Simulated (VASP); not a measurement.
# Au (Fm-3m) in VASP: further runs, part 3 of 3

VASP 6.6.1. The steps go on from the part before.

## 6. Electric field gradients, r2SCAN

This run uses another cell than the first one, of 17.95 Å³/atom.

POSCAR

```
Au
1.0
    0.0000000000      2.0782666844      2.0782666844
    2.0782666844      0.0000000000      2.0782666844
    2.0782666844      2.0782666844      0.0000000000
Au
1
Direct
    0.0000000000      0.0000000000      0.0000000000
```

INCAR.step1

```
SYSTEM = Au
PREC = Accurate
ENCUT = 520
ISMEAR = -1
SIGMA = 0.03
LREAL = .FALSE.
LASPH = .TRUE.
NELM = 80
NBANDS = 12
GGA = PE
ALGO = Normal
EDIFF = 1E-4
LWAVE = .TRUE.
LCHARG = .FALSE.
```

INCAR.step2

```
SYSTEM = Au
PREC = Accurate
ENCUT = 520
EDIFF = 1E-8
ISMEAR = -1
SIGMA = 0.03
LREAL = .FALSE.
LASPH = .TRUE.
NELM = 80
ALGO = Normal
ISIF = 2
LWAVE = .FALSE.
LCHARG = .FALSE.
METAGGA = R2SCAN
LMIXTAU = .TRUE.
LEFG = .TRUE.
NBANDS = 12
ISTART = 1
```

KPOINTS

```
regular mesh
0
G
  14 14 14
  0 0 0
```

Potentials or basis: VASP PAW PBE potentials, release 64 (Au).

Launch:

```
$ cat potpaw_PBE.64/Au/POTCAR > POTCAR
$ cp INCAR.step1 INCAR
$ mpirun -np 1 vasp_std > vasp.out
$ cp INCAR.step2 INCAR
$ mpirun -np 1 vasp_std > vasp.out
```

OUTCAR:

```text
SYSTEM = Au
   PREC = Accurate
   ENCUT = 520
   EDIFF = 1E-8
   ISMEAR = -1
   LREAL = .FALSE.
   LASPH = .TRUE.
   NELM = 80
   ISIF = 2
   METAGGA = R2SCAN
   ISTART = 1

 ion  position               nearest neighbor table
   1  0.000  0.000  0.000-

  LATTYP: Found a face centered cubic cell.
 ALAT       =     4.1565333688

  Lattice vectors:

 A1 = (   0.0000000000,   2.0782666844,   2.0782666844)
 A2 = (   2.0782666844,   0.0000000000,   2.0782666844)
 A3 = (   2.0782666844,   2.0782666844,   0.0000000000)

Analysis of symmetry for initial positions (statically):
=====================================================================
 Subroutine PRICEL returns:
 Original cell was already a primitive cell.

 Routine SETGRP: Setting up the symmetry group for a
 face centered cubic supercell.

 Subroutine GETGRP returns: Found 48 space group operations
 (whereof 48 operations were pure point group operations)
 out of a pool of 48 trial point group operations.

The static configuration has the point symmetry O_h .

Analysis of symmetry for dynamics (positions and initial velocities):
=====================================================================
 Subroutine PRICEL returns:
 Original cell was already a primitive cell.

 Routine SETGRP: Setting up the symmetry group for a
 face centered cubic supercell.

 Subroutine GETGRP returns: Found 48 space group operations
 (whereof 48 operations were pure point group operations)
 out of a pool of 48 trial point group operations.

The dynamic configuration has the point symmetry O_h .

 Subroutine INISYM returns: Found 48 space group operations
 (whereof 48 operations are pure point group operations),
 and found     1 'primitive' translations

----------------------------------------------------------------------------------------

                                     Primitive cell

  volume of cell :      17.9529

  direct lattice vectors                    reciprocal lattice vectors
     0.000000000  2.078266684  2.078266684    -0.240585101  0.240585101  0.240585101
     2.078266684  0.000000000  2.078266684     0.240585101 -0.240585101  0.240585101
     2.078266684  2.078266684  0.000000000     0.240585101  0.240585101 -0.240585101

  length of vectors
     2.939112931  2.939112931  2.939112931     0.416705618  0.416705618  0.416705618

  position of ions in fractional coordinates (direct lattice)
     0.000000000  0.000000000  0.000000000

  ion indices of the primitive-cell ions
   primitive index   ion index
                 1           1

----------------------------------------------------------------------------------------

 KPOINTS: regular mesh

Automatic generation of k-mesh.
 Grid dimensions read from file:
 generate k-points for:   14   14   14

 Generating k-lattice:

  Cartesian coordinates                     Fractional coordinates (reciprocal lattice)
    -0.017184650  0.017184650  0.017184650     0.071428571  0.000000000  0.000000000
     0.017184650 -0.017184650  0.017184650     0.000000000  0.071428571  0.000000000
     0.017184650  0.017184650 -0.017184650     0.000000000  0.000000000  0.071428571
[... 67 lines left out ...]
   PSTRESS=    0.0 pullay stress
   NELECT =      11.0000    total number of electrons
   NUPDOWN=      -1.0000    fix difference up-down
   EMIN   =  10.00;   EMAX   =-10.00  energy-range for DOS
   EFERMI =   0.00;   METHOD = LEGACY
   ISMEAR =    -1;   SIGMA  =   0.03  broadening in eV -4-tet -1-fermi 0-gaus
   EFERMI_NEDOS =   21; number of points for ismear=-14 and -15
   IALGO  =     38    algorithm
   IMIX   =      4    mixing-type and parameters
     AMIX     =   0.40;   BMIX     =  1.00
     AMIX_MAG =   1.60;   BMIX_MAG =  1.00
  volume/ion in A,a.u.               =      17.95       121.15
  Fermi-wavevector in a.u.,A,eV,Ry     =   1.390468  2.627604 26.305536  1.933402
  Thomas-Fermi vector in A             =   2.514400
   LORBIT       =      0    0 simple, 1 ext, 2 COOP (PROOUT), +10 PAW based schemes
   METAGGA = R2SCAN    functional components
   LHFCALC =     F    Hartree Fock is set to
   AEXX    =    0.0000 exact exchange contribution
   IVDW    =     0    specifies the selected vdW correction
   LEPSILON=     F    determine dielectric tensor
   LRPA    =     F    only Hartree local field effects (RPA)
 non-spin polarized calculation
  energy-cutoff  :      520.00
  volume of cell :       17.95
 maximum number of plane-waves:       531
 NGX is ok and might be reduce to    24
   NGX = 11   NGY = 11   NGZ = 11

 number of electron      11.0000002 magnetization

 Free energy of the ion-electron system (eV)
  ---------------------------------------------------
  ext. energy  EPLUGINS =         0.00000000
  ---------------------------------------------------
  free energy    TOTEN  =       -50.58870784 eV

  energy without entropy =      -50.58773053  energy(sigma->0) =      -50.58821919

 E-fermi :   8.4357     XC(G=0): -13.2619

 val. band max:        8.4269472993   @ k =   0.5000   0.0714   0.0000
 cond. band min:       8.4597665071   @ k =   0.5000   0.3571   0.1429
 fundamental gap:      0.0328192078
 Fermi energy:         8.4357097234

 k-point     1 :       0.0000    0.0000    0.0000
  band No.  band energies     occupation
      1      -1.0465      2.00000
      2       3.8132      2.00000
      3       3.8132      2.00000
      4       3.8132      2.00000
      5       5.2094      2.00000
      6       5.2094      2.00000
      7      23.8609      0.00000
      8      27.6296      0.00000
      9      27.6296      0.00000
     10      27.6296      0.00000
     11      32.7254      0.00000
     12      36.6446      0.00000
[... 331 lines left out ...]
 k-point    24 :       0.2857    0.1429    0.0000
  band No.  band energies     occupation
      1       1.1418      2.00000
      2       3.1609      2.00000
      3       4.0865      2.00000
      4       4.4654      2.00000
      5       5.3068      2.00000
      6       5.7503      2.00000
      7      20.6784      0.00000
      8      25.0718      0.00000
      9      25.2449      0.00000
     10      27.1608      0.00000
     11      29.8007      0.00000
     12      33.6588      0.00000

 [... further k-points ...]
[... 5 lines left out ...]
  --------------------------------------------------------------------------------------
  -------------------------------------------------------------------------------------
  Total       -0.3527650     -0.3527650     -0.3527650      0.0000000     -0.0000000      0.0000000
  in kB      -31.4819993    -31.4819993    -31.4819993      0.0000000     -0.0000000      0.0000000
  external PRESSURE =     -31.4819993 kB  Pullay stress =       0.0000000 kB

 VOLUME and BASIS-vectors are now :
 -----------------------------------------------------------------------------
  energy-cutoff  :      520.00
  volume of cell :       17.95
      direct lattice vectors                 reciprocal lattice vectors
     0.000000000  2.078266684  2.078266684    -0.240585101  0.240585101  0.240585101
     2.078266684  0.000000000  2.078266684     0.240585101 -0.240585101  0.240585101
     2.078266684  2.078266684  0.000000000     0.240585101  0.240585101 -0.240585101

 POSITION                                       TOTAL-FORCE (eV/Angst)
 -----------------------------------------------------------------------------------
      0.00000      0.00000      0.00000        -0.000000     -0.000000     -0.000000
 -----------------------------------------------------------------------------------
    total drift:                               -0.000000     -0.000000     -0.000000

  FREE ENERGIE OF THE ION-ELECTRON SYSTEM (eV)
  ---------------------------------------------------
  free  energy   TOTEN  =       -50.5887078384 eV

  energy  without entropy=      -50.5877305340  energy(sigma->0) =      -50.58821919

 Electric field gradients (V/A^2)
---------------------------------------------------------------------
 ion       V_xx      V_yy      V_zz      V_xy      V_xz      V_yz
---------------------------------------------------------------------
   1      -0.000    -0.000     0.000    -0.000    -0.000    -0.000
---------------------------------------------------------------------

 Electric field gradients after diagonalization (V/A^2)
 (convention: |V_zz| > |V_xx| > |V_yy|)
----------------------------------------------------------------------
 ion       V_xx      V_yy      V_zz     asymmetry (V_yy - V_xx)/ V_zz
----------------------------------------------------------------------
   1       0.000     0.000    -0.000       0.000
----------------------------------------------------------------------

           NMR quadrupolar parameters

 Cq : quadrupolar parameter    Cq=e*Q*V_zz/h
 eta: asymmetry parameters     (V_yy - V_xx)/ V_zz
 Q  : nuclear electric quadrupole moment in mb (millibarn)
----------------------------------------------------------------------
 ion       Cq(MHz)       eta       Q (mb)
----------------------------------------------------------------------
   1      -0.000       0.000       1.000
----------------------------------------------------------------------
```

OUTCAR.step1:

```text
SYSTEM = Au
   PREC = Accurate
   ENCUT = 520
   ISMEAR = -1
   LREAL = .FALSE.
   LASPH = .TRUE.
[... 577 lines left out ...]
 -----------------------------------------------------------------------------------
      0.00000      0.00000      0.00000         0.000000      0.000000      0.000000
 -----------------------------------------------------------------------------------
    total drift:                               -0.000000      0.000000     -0.000000

  FREE ENERGIE OF THE ION-ELECTRON SYSTEM (eV)
  ---------------------------------------------------
  free  energy   TOTEN  =        -3.2184246403 eV

  energy  without entropy=       -3.2177716152  energy(sigma->0) =       -3.21809813
```

OSZICAR.step1:

```text
N       E                     dE             d eps       ncg     rms          rms(c)
DAV:   1     0.507008585578E+02    0.50701E+02   -0.55912E+03  2552   0.815E+02
DAV:   2    -0.274809727392E+01   -0.53449E+02   -0.50002E+02  2924   0.185E+02
DAV:   3    -0.347910927212E+01   -0.73101E+00   -0.73017E+00  2988   0.211E+01
DAV:   4    -0.348162018137E+01   -0.25109E-02   -0.25108E-02  3004   0.143E+00
DAV:   5    -0.348163963284E+01   -0.19451E-04   -0.19451E-04  3020   0.121E-01    0.799E+00
DAV:   6    -0.323619571656E+01    0.24544E+00   -0.69088E-01  2732   0.664E+00    0.519E+00
DAV:   7    -0.322027588759E+01    0.15920E-01   -0.56519E-02  2976   0.192E+00    0.262E+00
DAV:   8    -0.321844067737E+01    0.18352E-02   -0.12885E-03  2772   0.301E-01    0.253E-01
DAV:   9    -0.321842464027E+01    0.16037E-04   -0.85904E-06  1816   0.265E-02
   1 F= -.32184246E+01 E0= -.32180981E+01  d E =-.653025E-03
```

It took 1.7 min on 1 thread of Intel Xeon 8259CL, shared host; peak memory 0.16 GiB.

What came out:

```yaml
Free_energy: -50.5887 eV
Pressure: -3.1 GPa
Band_gap_on_the_k_mesh: zero (an odd number of electrons rules out a gap without spin polarisation)
Largest_electric_field_gradient_by_atom: zero within the noise of the run
```

Caveat: the cell stands under tension; the PAW data sets were made with another functional, which shifts forces and pressure a little; spin-orbit coupling is left out, which moves the levels of the heavy elements.

## 7. Overview

```csv
level,potentials or basis,cell,gap on the mesh (eV),pressure (GPa)
LDA,"VASP PAW LDA potentials, release 64 (Au)","a = 2.899 Å, angles 60.0°, 1 atom",none,-6.4
PBEsol,"VASP PAW PBE potentials, release 64 (Au)","a = 2.939 Å, angles 60.0°, 1 atom",none,-8.4
r2SCAN,"VASP PAW PBE potentials, release 64 (Au)","a = 2.899 Å, angles 60.0°, 1 atom",none,3.0
r2SCAN,"VASP PAW PBE potentials, release 64 (Au)","a = 2.939 Å, angles 60.0°, 1 atom",none,-3.1
```

Alike in all rows: task electric field gradients; no spin polarisation; k mesh 14 × 14 × 14; cutoff (eV) 520; smearing fermi-dirac 0.03 eV.

Caveats: spin-orbit coupling is left out, which moves the levels of the heavy elements; the cell stands under tension (at least some runs); the PAW data sets were made with another functional, which shifts forces and pressure a little (at least some runs); the cell stands under pressure (at least some runs).

Total energies depend on the potentials used, so only differences within one code and one set of settings carry meaning.
